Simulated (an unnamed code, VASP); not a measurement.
One calculation of In2GaAs3, two programs

Contents of INCAR:

```
SYSTEM = In2GaAs3
PREC = Accurate ; ENCUT = 520
EDIFF = 1E-7 ; ISMEAR = 0
SIGMA = 0.1 ; LREAL = .FALSE.
LASPH = .TRUE. ; NELM = 60
ALGO = Normal ; ISIF = 2
LWAVE = .FALSE. ; LCHARG = .TRUE.
GGA = PE ; LELF = .TRUE.
LVHAR = .TRUE. ; NBANDS = 66
```

Contents of KPOINTS:

```
regular mesh
0
G
  6 6 1
  0 0 0
```

The input POSCAR:

```
In2GaAs3
1.0
    4.2612654000      0.0000000000      0.0000000000
   -2.1306327000      3.6903640000      0.0000000000
    0.0000000000      0.0000000000     21.0933186000
In Ga As
4 2 6
Direct
    0.3333333000      0.6666667000      0.3307960000
    0.3333333000      0.6666667000      0.0030330000
    0.6666667000      0.3333333000      0.5030330000
    0.6666667000      0.3333333000      0.8307960000
    0.3333333000      0.6666667000      0.6668480000
    0.6666667000      0.3333333000      0.1668480000
    0.3333333000      0.6666667000      0.1304530000
    0.3333333000      0.6666667000      0.4574740000
    0.3333333000      0.6666667000      0.7853970000
    0.6666667000      0.3333333000      0.2853970000
    0.6666667000      0.3333333000      0.6304530000
    0.6666667000      0.3333333000      0.9574740000
```

Input for the unnamed code:

```yaml
crystal:
  lattice:
    - [4.2612654, 0.0, 0.0]
    - [-2.1306327, 3.690364, 0.0]
    - [0.0, 0.0, 21.0933186]
  atoms:
    - { symbol: In, position: [0.3333333, 0.6666667, 0.330796] }
    - { symbol: In, position: [0.3333333, 0.6666667, 0.003033] }
    - { symbol: In, position: [0.6666667, 0.3333333, 0.503033] }
    - { symbol: In, position: [0.6666667, 0.3333333, 0.830796] }
    - { symbol: Ga, position: [0.3333333, 0.6666667, 0.666848] }
    - { symbol: Ga, position: [0.6666667, 0.3333333, 0.166848] }
    - { symbol: As, position: [0.3333333, 0.6666667, 0.130453] }
    - { symbol: As, position: [0.3333333, 0.6666667, 0.457474] }
    - { symbol: As, position: [0.3333333, 0.6666667, 0.785397] }
    - { symbol: As, position: [0.6666667, 0.3333333, 0.285397] }
    - { symbol: As, position: [0.6666667, 0.3333333, 0.630453] }
    - { symbol: As, position: [0.6666667, 0.3333333, 0.957474] }
basis:
  ecutwfc: 420
kpoints:
  mp_grid: { grid: [6, 6, 1] }
hamiltonian:
  xc: pbe
scf:
  occupations: { method: gaussian, width: 0.1 }
  lower_state_search: "off"
output:
  forces: true
  stress: true
  eigenvalues: true
```

Alike in both runs: task single point; functional PBE; k mesh 6 × 6 × 1; occupations gaussian, width 0.1 eV; no spin polarisation.

```csv
,VASP,unnamed code
version,VASP 6.6.1,unnamed code
potentials or method,"VASP PAW PBE potentials, release 64 (In_d, Ga_d, As), cutoff 520 eV","scalar-relativistic, plane waves, PAW"
valence electrons in the cell,108,168
```

VASP gave:

| Item | Value |
| --- | --- |
| gap on the k mesh at the Fermi level (eV) | none |
| pressure (GPa) | 0.2 |
| rms of the force components (eV/Å) | 0.013 |

Question: What did the unnamed code give for the same quantities?

Answer: gap on the k mesh at the Fermi level (eV): none; pressure (GPa): 0.1; rms of the force components (eV/Å): 0.012.

Atom by atom the forces differ by 0.002 eV/Å (rms over components). A gap of «none» marks a metal or a gap that the smearing closes. VASP's potentials hold 108 valence electrons a cell and the unnamed code's 168, so a difference there can come from the potentials and not from the codes.

Cost of the runs:

- unnamed code: 6.3 s of wall time on 4 threads of an Arm Neoverse V2, started by `dft run input.yaml --threads 4 --pin off --max-ram 8192MiB --backend cpu --events-out ev --progress --plain --runs-dir out`.

Each time is that of a single run on a host shared with other jobs, which can slow it. A time includes anything else that the run computed. The unnamed code was a development build. These times show the scale of the cost.
